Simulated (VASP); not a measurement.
# Li2Pt (P6/mmm) in VASP: notebook, part 2 of 2

VASP 6.6.1. The steps go on from the part before.

## 4. Electric field gradients, LDA (zz strain of -1 %)

Contents of INCAR:

```
SYSTEM = Li2Pt
PREC = Accurate
ENCUT = 650
EDIFF = 1E-8
ISMEAR = -1
SIGMA = 0.03
LREAL = .False.
LASPH = .True.
NELM = 120
ALGO = Normal
ISIF = 2
LWAVE = .False.
LCHARG = .False.
LEFG = .True.
NBANDS = 15
GGA_COMPAT = .False.
```

Contents of KPOINTS:

```
Automatic mesh
0
Gamma
  9 9 12
  0 0 0
```

Contents of POSCAR:

```
Li2Pt
1.0
    4.1859989866      0.0000000000      0.0000000000
   -2.0929994933      3.6251814627      0.0000000000
    0.0000000000      0.0000000000      2.6343900000
Li Pt
2 1
Direct
    0.3333333333      0.6666666667      0.5000000000
    0.6666666667      0.3333333333      0.5000000000
    0.0000000000      0.0000000000      0.0000000000
```

Potentials or basis: VASP PAW LDA potentials, release 64 (Li_sv, Pt).

On the command line:

```bash
$ cat potpaw_LDA.64/Li_sv/POTCAR potpaw_LDA.64/Pt/POTCAR > POTCAR
$ mpirun -np 1 vasp_std > vasp.out
```

OUTCAR:

```text
SYSTEM = Li2Pt
   PREC = Accurate
   ENCUT = 650
   EDIFF = 1E-8
   ISMEAR = -1
   LREAL = .False.
   LASPH = .True.
   NELM = 120
   ISIF = 2

 ion  position               nearest neighbor table
   1  0.333  0.667  0.500-   2 2.42   2 2.42   2 2.42   3 2.75   3 2.75   3 2.75   3 2.75   3 2.75
                             3 2.75
   2  0.667  0.333  0.500-   1 2.42   1 2.42   1 2.42   3 2.75   3 2.75   3 2.75   3 2.75   3 2.75
                             3 2.75
   3  0.000  0.000  0.000-   1 2.75   2 2.75   1 2.75   2 2.75   2 2.75   2 2.75   1 2.75   1 2.75
                             2 2.75   2 2.75   1 2.75   1 2.75

  LATTYP: Found a hexagonal cell.
 ALAT       =     4.1859989866
 C/A-ratio  =     0.6293336450

  Lattice vectors:

 A1 = (   4.1859989866,   0.0000000000,   0.0000000000)
 A2 = (  -2.0929994933,   3.6251814627,   0.0000000000)
 A3 = (   0.0000000000,   0.0000000000,   2.6343900000)

Analysis of symmetry for initial positions (statically):
=====================================================================
 Subroutine PRICEL returns:
 Original cell was already a primitive cell.

 Routine SETGRP: Setting up the symmetry group for a
 hexagonal supercell.

 Subroutine GETGRP returns: Found 24 space group operations
 (whereof 24 operations were pure point group operations)
 out of a pool of 24 trial point group operations.

The static configuration has the point symmetry D_6h.

Analysis of symmetry for dynamics (positions and initial velocities):
=====================================================================
 Subroutine PRICEL returns:
 Original cell was already a primitive cell.

 Routine SETGRP: Setting up the symmetry group for a
 hexagonal supercell.

 Subroutine GETGRP returns: Found 24 space group operations
 (whereof 24 operations were pure point group operations)
 out of a pool of 24 trial point group operations.

The dynamic configuration has the point symmetry D_6h.

 Subroutine INISYM returns: Found 24 space group operations
 (whereof 24 operations are pure point group operations),
 and found     1 'primitive' translations

----------------------------------------------------------------------------------------

                                     Primitive cell

  volume of cell :      39.9769

  direct lattice vectors                    reciprocal lattice vectors
     4.185998987  0.000000000  0.000000000     0.238891601  0.137924130  0.000000000
    -2.092999493  3.625181463  0.000000000     0.000000000  0.275848260  0.000000000
     0.000000000  0.000000000  2.634390000     0.000000000  0.000000000  0.379594517

  length of vectors
     4.185998987  4.185998987  2.634390000     0.275848260  0.275848260  0.379594517

  position of ions in fractional coordinates (direct lattice)
     0.333333333  0.666666667  0.500000000
     0.666666667  0.333333333  0.500000000
     0.000000000  0.000000000  0.000000000

  ion indices of the primitive-cell ions
   primitive index   ion index
                 1           1
                 2           2
                 3           3

[... 91 lines left out ...]
     AMIX_MAG =   1.60;   BMIX_MAG =  1.00
  volume/ion in A,a.u.               =      13.33        89.93
  Fermi-wavevector in a.u.,A,eV,Ry     =   1.206457  2.279873 19.803803  1.455538
  Thomas-Fermi vector in A             =   2.342124
   LORBIT       =      0    0 simple, 1 ext, 2 COOP (PROOUT), +10 PAW based schemes
   GGA     = CA    functional components
   LHFCALC =     F    Hartree Fock is set to
   AEXX    =    0.0000 exact exchange contribution
   IVDW    =     0    specifies the selected vdW correction
   LEPSILON=     F    determine dielectric tensor
   LRPA    =     F    only Hartree local field effects (RPA)
 non-spin polarized calculation
  energy-cutoff  :      650.00
  volume of cell :       39.98
 maximum number of plane-waves:      1529
 NGX is ok and might be reduce to    36

 number of electron      16.0000003 magnetization

 Free energy of the ion-electron system (eV)
  ---------------------------------------------------
  ext. energy  EPLUGINS =         0.00000000
  ---------------------------------------------------
  free energy    TOTEN  =       -13.15310283 eV

  energy without entropy =      -13.14901024  energy(sigma->0) =      -13.15105653

 E-fermi :   5.2109     XC(G=0): -10.4935

 val. band max:        5.2077468574   @ k =   0.3333   0.2222   0.0000
 cond. band min:       5.2486053784   @ k =   0.2222   0.2222   0.4167
 fundamental gap:      0.0408585210
 Fermi energy:         5.2109243534

 k-point     1 :       0.0000    0.0000    0.0000
  band No.  band energies     occupation
      1     -39.5370      2.00000
      2     -39.4188      2.00000
      3      -1.5278      2.00000
      4       0.6732      2.00000
      5       1.8095      2.00000
      6       1.8095      2.00000
      7       4.5766      2.00000
      8       4.5766      2.00000
      9       8.9424      0.00000
     10       8.9424      0.00000
     11      11.5392      0.00000
     12      11.5392      0.00000
     13      14.2929      0.00000
     14      15.2846      0.00000
[... 401 lines left out ...]
      2     -39.4751      2.00000
      3      -0.5620      2.00000
      4       2.1344      2.00000
      5       2.1819      2.00000
      6       2.1819      2.00000
      7       3.7692      2.00000
      8       3.7692      2.00000
      9       5.2032      1.12732
     10       5.2032      1.12732
     11      13.4794      0.00000
     12      16.2553      0.00000
     13      16.2553      0.00000
     14      20.0286      0.00000
     15      20.0302      0.00000

 [... further k-points ...]
[... 5 lines left out ...]
  --------------------------------------------------------------------------------------
  -------------------------------------------------------------------------------------
  Total       -0.9013657     -0.9013657     -0.7445539      0.0000000     -0.0000000      0.0000000
  in kB      -36.1245686    -36.1245686    -29.8399298      0.0000000     -0.0000000      0.0000000
  external PRESSURE =     -34.0296890 kB  Pullay stress =       0.0000000 kB

 VOLUME and BASIS-vectors are now :
 -----------------------------------------------------------------------------
  energy-cutoff  :      650.00
  volume of cell :       39.98
      direct lattice vectors                 reciprocal lattice vectors
     4.185998987  0.000000000  0.000000000     0.238891601  0.137924130  0.000000000
    -2.092999493  3.625181463  0.000000000     0.000000000  0.275848260  0.000000000
     0.000000000  0.000000000  2.634390000     0.000000000  0.000000000  0.379594517

 POSITION                                       TOTAL-FORCE (eV/Angst)
 -----------------------------------------------------------------------------------
     -0.00000      2.41679      1.31719         0.000000      0.000000     -0.000000
      2.09300      1.20839      1.31719        -0.000000      0.000000      0.000000
      0.00000      0.00000      0.00000        -0.000000      0.000000      0.000000
 -----------------------------------------------------------------------------------
    total drift:                                0.000000      0.000000     -0.000000

  FREE ENERGIE OF THE ION-ELECTRON SYSTEM (eV)
  ---------------------------------------------------
  free  energy   TOTEN  =       -13.1531028298 eV

  energy  without entropy=      -13.1490102359  energy(sigma->0) =      -13.15105653

 Electric field gradients (V/A^2)
---------------------------------------------------------------------
 ion       V_xx      V_yy      V_zz      V_xy      V_xz      V_yz
---------------------------------------------------------------------
   1      -0.155    -0.157     0.312    -0.002     0.000    -0.000
   2      -0.155    -0.157     0.312    -0.002     0.000    -0.000
   3     151.815   151.815  -303.631    -0.000    -0.000    -0.000
---------------------------------------------------------------------

 Electric field gradients after diagonalization (V/A^2)
 (convention: |V_zz| > |V_xx| > |V_yy|)
----------------------------------------------------------------------
 ion       V_xx      V_yy      V_zz     asymmetry (V_yy - V_xx)/ V_zz
----------------------------------------------------------------------
   1      -0.158    -0.154     0.312       0.012
   2      -0.158    -0.154     0.312       0.012
   3     151.816   151.815  -303.631       0.000
----------------------------------------------------------------------

           NMR quadrupolar parameters

 Cq : quadrupolar parameter    Cq=e*Q*V_zz/h
 eta: asymmetry parameters     (V_yy - V_xx)/ V_zz
 Q  : nuclear electric quadrupole moment in mb (millibarn)
----------------------------------------------------------------------
 ion       Cq(MHz)       eta       Q (mb)
----------------------------------------------------------------------
   1       0.001       0.012       1.000
   2       0.001       0.012       1.000
   3      -0.734       0.000       1.000
----------------------------------------------------------------------
```

OSZICAR:

```text
N       E                     dE             d eps       ncg     rms          rms(c)
DAV:   1     0.830808979746E+02    0.83081E+02   -0.81919E+03  2536   0.127E+03
DAV:   2    -0.620395203710E+01   -0.89285E+02   -0.80921E+02  2989   0.264E+02
DAV:   3    -0.138020252056E+02   -0.75981E+01   -0.74060E+01  4852   0.517E+01
DAV:   4    -0.139328262020E+02   -0.13080E+00   -0.13073E+00  2758   0.924E+00
DAV:   5    -0.139353257820E+02   -0.24996E-02   -0.24995E-02  3753   0.956E-01    0.794E+00
DAV:   6    -0.134275360249E+02    0.50779E+00   -0.31684E+00  2730   0.148E+01    0.314E+00
DAV:   7    -0.131731066899E+02    0.25443E+00   -0.39913E-01  2688   0.566E+00    0.105E+00
DAV:   8    -0.131567937578E+02    0.16313E-01   -0.25392E-02  3392   0.113E+00    0.537E-01
DAV:   9    -0.131530726994E+02    0.37211E-02   -0.93578E-03  3236   0.799E-01    0.933E-02
DAV:  10    -0.131530997935E+02   -0.27094E-04   -0.15698E-04  3306   0.103E-01    0.317E-02
DAV:  11    -0.131531029016E+02   -0.31081E-05   -0.11380E-05  3369   0.268E-02    0.253E-03
DAV:  12    -0.131531028432E+02    0.58395E-07   -0.40238E-07  3325   0.534E-03    0.995E-04
DAV:  13    -0.131531028296E+02    0.13565E-07   -0.21572E-08  3137   0.123E-03    0.231E-04
DAV:  14    -0.131531028298E+02   -0.17667E-09   -0.38542E-09  2185   0.548E-04
   1 F= -.13153103E+02 E0= -.13151057E+02  d E =-.409259E-02
```

Run time: 51 s. Hardware: 1 thread of Intel Xeon 8481C, shared host; peak memory 0.2 GiB.

Results:

```yaml
Free_energy: -13.1531 eV
Pressure: -3.4 GPa
Band_gap_on_the_k_mesh: zero (bands 8 and 9 overlap by 1.84 eV)
Largest_electric_field_gradient_by_atom: Li +0.3; Pt -303.6 V/Å²
```

Electric field gradients, principal values (V/Å²):
| atom | least | middle | greatest (by size) |
| --- | --- | --- | --- |
| 1 Li | -0.154 | -0.158 | 0.312 |
| 2 Li | -0.154 | -0.158 | 0.312 |
| 3 Pt | 151.815 | 151.816 | -303.631 |

Caveat: the cell differs from its parent crystal (zz strain of -1 %); the cell stands under tension; without QUAD_EFG the Cq values of the log hold for a quadrupole moment of 1 mb, not for the nuclei; spin-orbit coupling is left out, which moves the levels of the heavy elements.

## 5. Electric field gradients, LDA (zz strain of +1 %)

Contents of INCAR:

```
PREC = Accurate ; ENCUT = 650
EDIFF = 1E-8 ; ISMEAR = -1
SIGMA = 0.03 ; LREAL = False
LASPH = True ; NELM = 120
ALGO = Normal ; ISIF = 2
LWAVE = False ; LCHARG = False
GGA = CA ; LEFG = True
NBANDS = 15 ; GGA_COMPAT = False
```

Contents of KPOINTS:

```
regular mesh
0
Gamma
  9 9 12
```

POSCAR: that of step 4 with these lines changed.

```diff
@@ -4,3 +4,3 @@
    -2.0929994933      3.6251814627      0.0000000000
-    0.0000000000      0.0000000000      2.6343900000
+    0.0000000000      0.0000000000      2.6876100000
 Li Pt
```

Potentials or basis: VASP PAW LDA potentials, release 64 (Li_sv, Pt).

On the command line:

```bash
$ cat potpaw_LDA.64/Li_sv/POTCAR potpaw_LDA.64/Pt/POTCAR > POTCAR
$ mpirun -np 1 vasp_std > vasp.out
```

OUTCAR:

```text
PREC = Accurate
   ENCUT = 650
   EDIFF = 1E-8
   ISMEAR = -1
   LREAL = False
   LASPH = True
   NELM = 120
   ISIF = 2
   GGA = CA

 ion  position               nearest neighbor table
   1  0.333  0.667  0.500-   2 2.42   2 2.42   2 2.42   3 2.77   3 2.77   3 2.77   3 2.77   3 2.77
                             3 2.77
   2  0.667  0.333  0.500-   1 2.42   1 2.42   1 2.42   3 2.77   3 2.77   3 2.77   3 2.77   3 2.77
                             3 2.77
   3  0.000  0.000  0.000-   1 2.77   2 2.77   1 2.77   2 2.77   2 2.77   2 2.77   1 2.77   1 2.77
                             2 2.77   2 2.77   1 2.77   1 2.77

  LATTYP: Found a hexagonal cell.
 ALAT       =     4.1859989866
 C/A-ratio  =     0.6420474560

  Lattice vectors:

 A1 = (   4.1859989866,   0.0000000000,   0.0000000000)
 A2 = (  -2.0929994933,   3.6251814627,   0.0000000000)
 A3 = (   0.0000000000,   0.0000000000,   2.6876100000)

Analysis of symmetry for initial positions (statically):
=====================================================================
 Subroutine PRICEL returns:
 Original cell was already a primitive cell.

 Routine SETGRP: Setting up the symmetry group for a
 hexagonal supercell.

 Subroutine GETGRP returns: Found 24 space group operations
 (whereof 24 operations were pure point group operations)
 out of a pool of 24 trial point group operations.

The static configuration has the point symmetry D_6h.

Analysis of symmetry for dynamics (positions and initial velocities):
=====================================================================
 Subroutine PRICEL returns:
 Original cell was already a primitive cell.

[... 593 lines left out ...]
     14      19.4149      0.00000
     15      19.4149      0.00000

 [... further k-points ...]

------------------------ aborting loop because EDIFF is reached ----------------------------------------

  FORCE on cell =-STRESS in cart. coord.  units (eV):
  Direction    XX          YY          ZZ          XY          YZ          ZX
  --------------------------------------------------------------------------------------
  -------------------------------------------------------------------------------------
  Total       -1.1144331     -1.1144331     -1.8650660      0.0000000      0.0000000      0.0000000
  in kB      -43.7793640    -43.7793640    -73.2672114      0.0000000      0.0000000      0.0000000
  external PRESSURE =     -53.6086465 kB  Pullay stress =       0.0000000 kB

 VOLUME and BASIS-vectors are now :
 -----------------------------------------------------------------------------
  energy-cutoff  :      650.00
  volume of cell :       40.78
      direct lattice vectors                 reciprocal lattice vectors
     4.185998987  0.000000000  0.000000000     0.238891601  0.137924130  0.000000000
    -2.092999493  3.625181463  0.000000000     0.000000000  0.275848260  0.000000000
     0.000000000  0.000000000  2.687610000     0.000000000  0.000000000  0.372077794

 POSITION                                       TOTAL-FORCE (eV/Angst)
 -----------------------------------------------------------------------------------
     -0.00000      2.41679      1.34380        -0.000000      0.000000      0.000000
      2.09300      1.20839      1.34380        -0.000000      0.000000     -0.000000
      0.00000      0.00000      0.00000         0.000000      0.000000      0.000000
 -----------------------------------------------------------------------------------
    total drift:                                0.000000      0.000000     -0.000000

  FREE ENERGIE OF THE ION-ELECTRON SYSTEM (eV)
  ---------------------------------------------------
  free  energy   TOTEN  =       -13.1283459489 eV

  energy  without entropy=      -13.1244893112  energy(sigma->0) =      -13.12641763

 Electric field gradients (V/A^2)
---------------------------------------------------------------------
 ion       V_xx      V_yy      V_zz      V_xy      V_xz      V_yz
---------------------------------------------------------------------
   1      -0.091    -0.093     0.183    -0.002     0.000     0.000
   2      -0.091    -0.093     0.183    -0.002     0.000    -0.000
   3     152.977   152.977  -305.954    -0.000     0.000    -0.000
---------------------------------------------------------------------

 Electric field gradients after diagonalization (V/A^2)
 (convention: |V_zz| > |V_xx| > |V_yy|)
----------------------------------------------------------------------
 ion       V_xx      V_yy      V_zz     asymmetry (V_yy - V_xx)/ V_zz
----------------------------------------------------------------------
   1      -0.094    -0.090     0.183       0.021
   2      -0.094    -0.090     0.183       0.021
   3     152.977   152.977  -305.954       0.000
----------------------------------------------------------------------

           NMR quadrupolar parameters

 Cq : quadrupolar parameter    Cq=e*Q*V_zz/h
 eta: asymmetry parameters     (V_yy - V_xx)/ V_zz
 Q  : nuclear electric quadrupole moment in mb (millibarn)
----------------------------------------------------------------------
 ion       Cq(MHz)       eta       Q (mb)
----------------------------------------------------------------------
   1       0.000       0.021       1.000
   2       0.000       0.021       1.000
   3      -0.740       0.000       1.000
----------------------------------------------------------------------
```

OSZICAR:

```text
N       E                     dE             d eps       ncg     rms          rms(c)
DAV:   1     0.834599296517E+02    0.83460E+02   -0.81286E+03  2536   0.127E+03
DAV:   2    -0.609005383609E+01   -0.89550E+02   -0.81032E+02  3010   0.264E+02
DAV:   3    -0.137504115501E+02   -0.76604E+01   -0.74772E+01  4827   0.510E+01
DAV:   4    -0.138611536060E+02   -0.11074E+00   -0.11057E+00  2744   0.864E+00
DAV:   5    -0.138629085991E+02   -0.17550E-02   -0.17549E-02  3667   0.859E-01    0.737E+00
DAV:   6    -0.133519909584E+02    0.51092E+00   -0.26786E+00  2695   0.140E+01    0.269E+00
DAV:   7    -0.131461258101E+02    0.20587E+00   -0.33585E-01  2674   0.518E+00    0.905E-01
DAV:   8    -0.131310943104E+02    0.15031E-01   -0.17689E-02  3436   0.911E-01    0.443E-01
DAV:   9    -0.131283177606E+02    0.27765E-02   -0.73680E-03  3309   0.684E-01    0.887E-02
DAV:  10    -0.131283452982E+02   -0.27538E-04   -0.14822E-04  3256   0.984E-02    0.182E-02
DAV:  11    -0.131283460094E+02   -0.71126E-06   -0.93798E-06  3549   0.257E-02    0.281E-03
DAV:  12    -0.131283459480E+02    0.61431E-07   -0.26713E-07  3278   0.419E-03    0.790E-04
DAV:  13    -0.131283459489E+02   -0.86516E-09   -0.14204E-08  3057   0.842E-04
   1 F= -.13128346E+02 E0= -.13126418E+02  d E =-.385664E-02
```

stdout:

```text
POSCAR found type information on POSCAR LiPt
 POSCAR found :  2 types and       3 ions
 scaLAPACK will be used
 LDA part: xc-table for (Slater(with rela. corr.)+CA(PZ))
 , standard interpolation
 POSCAR, INCAR and KPOINTS ok, starting setup
 FFT: planning ... GRIDC
 FFT: planning ... GRID_SOFT
 FFT: planning ... GRID
 WAVECAR not read
 entering main loop
ion   1

ion   2

ion   3
```

Run time: 46 s. Hardware: 1 thread of Intel Xeon 8481C, shared host; peak memory 0.21 GiB.

What came out:

```yaml
Free_energy: -13.1283 eV
Pressure: -5.4 GPa
Band_gap_on_the_k_mesh: zero (bands 8 and 9 overlap by 1.84 eV)
Largest_electric_field_gradient_by_atom: Li +0.2; Pt -306.0 V/Å²
```

Electric field gradients, principal values (V/Å²):
| atom | least | middle | greatest (by size) |
| --- | --- | --- | --- |
| 1 Li | -0.090 | -0.094 | 0.183 |
| 2 Li | -0.090 | -0.094 | 0.183 |
| 3 Pt | 152.977 | 152.977 | -305.954 |

Caveat: the cell differs from its parent crystal (zz strain of +1 %); the cell stands under tension; without QUAD_EFG the Cq values of the log hold for a quadrupole moment of 1 mb, not for the nuclei; spin-orbit coupling is left out, which moves the levels of the heavy elements.

## 6. Overview

```csv
cell,gap on the mesh (eV),pressure (GPa)
"a = 4.186, b = 4.186, c = 2.608 Å, angles 90.0, 90.0, 120.0°, 3 atoms",none,-2.3
"a = 4.186, b = 4.186, c = 2.634 Å, angles 90.0, 90.0, 120.0°, 3 atoms",none,-3.4
"a = 4.186, b = 4.186, c = 2.688 Å, angles 90.0, 90.0, 120.0°, 3 atoms",none,-5.4
```

Alike in all rows: task electric field gradients; level LDA; potentials or basis VASP PAW LDA potentials, release 64 (Li_sv, Pt); no spin polarisation; k mesh 9 × 9 × 12; cutoff (eV) 650; smearing fermi-dirac 0.03 eV.

Caveats: spin-orbit coupling is left out, which moves the levels of the heavy elements; the cell stands under tension (at least some runs).

Total energies depend on the potentials used, so only differences within one code and one set of settings carry meaning.

The gap in the log of VASP goes by the Fermi energy; the results here count the filled bands.